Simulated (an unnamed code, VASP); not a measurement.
# MgZn2Te3: VASP beside the unnamed code

```
Mg Zn Te
1.0
     4.43308    0.00000    0.00000
    -2.21654    3.83916    0.00000
     0.00000    0.00000   21.97725
Mg Zn Te
2 4 6
Direct
  0.33333 0.66667 0.00232
  0.66667 0.33333 0.50232
  0.33333 0.66667 0.33266
  0.33333 0.66667 0.67110
  0.66667 0.33333 0.17110
  0.66667 0.33333 0.83266
  0.33333 0.66667 0.13106
  0.33333 0.66667 0.45463
  0.33333 0.66667 0.79323
  0.66667 0.33333 0.29323
  0.66667 0.33333 0.63106
  0.66667 0.33333 0.95463
```

Alike in both runs: task single point; functional PBE; k mesh 3 × 3 × 1; occupations gaussian, width 0.1 eV; no spin polarisation.

```csv
,VASP,unnamed code
version,VASP 6.6.1,unnamed code
potentials or method,"VASP PAW PBE potentials, release 64 (Mg, Zn, Te)","scalar-relativistic, plane waves, PAW"
plane-wave cutoff (eV),600,420
valence electrons in the cell,88,164
```

```tsv
	VASP	unnamed code	unnamed code less VASP
gap on the k mesh at the Fermi level (eV)	1.21	1.22	+0.004
least direct gap on the mesh (eV)	1.21	1.22	+0.004
pressure (GPa)	0.5	0.5	-0.03
traceless stress, the component that is largest in VASP (GPa)	-0.87	-0.87	+0.006
rms of the force components (eV/Å)	0.027	0.025	-0.0013
```

Atom by atom the forces differ by 0.003 eV/Å (rms over components). VASP's potentials hold 88 valence electrons a cell and the unnamed code's 164, so a difference there can come from the potentials and not from the codes.

The k mesh is coarse, so the values compare programs but aren't converged. Spin-orbit coupling is off throughout.

Cost of the runs:

- unnamed code: 3.2 s of wall time on 4 threads of an Arm Neoverse V1, started by `dft run input.yaml --threads 4 --pin off --max-ram 8192MiB --backend cpu --events-out ev --progress --plain --runs-dir out`.

Each time is that of a single run on a shared host, so it is rough. A run may also have computed things that aren't shown. The unnamed code was a development build. These times show the scale of the cost.
